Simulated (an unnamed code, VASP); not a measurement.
## One calculation of Li2MgGeS4, two programs

```
CELL_PARAMETERS angstrom
-2.77070 2.77070 5.64883
2.77070 -2.77070 5.64883
2.77070 2.77070 -5.64883
ATOMIC_POSITIONS crystal
Li 0.75000 0.25000 0.50000
Li 0.25000 0.75000 0.50000
Mg 0.00000 0.00000 0.00000
Ge 0.50000 0.50000 0.00000
S 0.85273 0.85273 0.46260
S 0.14727 0.60987 0.00000
S 0.60987 0.14727 0.00000
S 0.39013 0.39013 0.53740
```

Alike in both runs: task single point; functional PBE; k mesh 6 × 6 × 6; no spin polarisation.

|  | VASP | unnamed code |
| --- | --- | --- |
| version | VASP 6.6.1 | unnamed code |
| potentials or method | VASP PAW PBE potentials, release 64 (Li_sv, Mg, Ge_d, S) | plane waves, PAW |
| plane-wave cutoff (eV) | 520 | 420 |
| occupations | gaussian, width 0.01 eV | fixed |
| valence electrons in the cell | 46 | 54 |

|  | VASP | unnamed code | unnamed code less VASP |
| --- | --- | --- | --- |
| gap on the k mesh at the Fermi level (eV) | 2.36 | 2.34 | -0.020 |
| rms of the force components (eV/Å) | 0.079 | 0.071 | -0.0088 |

Atom by atom the forces differ by 0.009 eV/Å (rms over components). VASP's potentials hold 46 valence electrons a cell and the unnamed code's 54, so a difference there can come from the potentials and not from the codes.

Noted on VASP's run: the cutoff is under 1.25 times that of the potentials, so the pressure is a little rough.

Time and hardware:

- unnamed code: 7.5 s of wall time on 2 threads of an Arm Neoverse V1, started by `dft run input.yaml --threads 2 --pin off --max-ram 3686MiB --backend cpu --events-out ev --progress --plain --runs-dir out`.

Each run was timed once on a host shared with other jobs, which can slow it. A run may also have computed things that aren't shown. The unnamed code was a development build. These times show the scale of the cost.
